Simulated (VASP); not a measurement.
Set up this calculation in VASP 6.6.1, as the native input.

- Task: single point
- Functional: LDA
- Potentials or basis: VASP PAW LDA potentials, release 64 (Bi_d, Se)
- Cutoff: 500 eV
- k mesh: 8 × 8 × 8
- Occupations: gaussian, width 0.01 eV
- Spin: no spin polarisation
- Dipole correction: no
- Further INCAR settings: ALGO = Normal; EDIFF = 1e-06; NBANDS = 32

The structure of Bi2Se3 lies in POSCAR:

```
Bi2Se3
1.0
    2.0715000000      1.1959810826      9.5453333333
   -2.0715000000      1.1959810826      9.5453333333
    0.0000000000     -2.3919621653      9.5453333333
Bi Se
2 3
Direct
    0.3998887881      0.3998887881      0.3998887881
    0.6001112119      0.6001112119      0.6001112119
    0.0000000000      0.0000000000      0.0000000000
    0.2125895277      0.2125895277      0.2125895277
    0.7874104723      0.7874104723      0.7874104723
```

One way to write it, as run:

INCAR

```
SYSTEM = Bi2Se3
PREC = Accurate
ENCUT = 500
EDIFF = 1E-6
ISMEAR = 0
SIGMA = 0.01
LREAL = .False.
LASPH = .True.
NELM = 120
ALGO = Normal
ISIF = 2
LWAVE = .False.
LCHARG = .True.
GGA = CA
LELF = .True.
LVHAR = .True.
NBANDS = 32
GGA_COMPAT = .False.
```

KPOINTS

```
Automatic mesh
0
Gamma
  8 8 8
  0 0 0
```

Potentials or basis: VASP PAW LDA potentials, release 64 (Bi_d, Se).

The run is started by

```sh
$ cat potpaw_LDA.64/Bi_d/POTCAR potpaw_LDA.64/Se/POTCAR > POTCAR
$ mpirun -np 1 vasp_std > vasp.out
```

Results of the run:

| Quantity | Value |
| --- | --- |
| Pressure | -1.4 GPa |
| Largest force | 0.031 eV/Å |
| Band gap on the k mesh | 0.09 eV |

Caveat: spin-orbit coupling is left out, which moves the levels of the heavy elements.

It took 33 min on 1 thread of Oxide Virtual Turin-like Processor (shared host), peak memory 0.58 GiB.
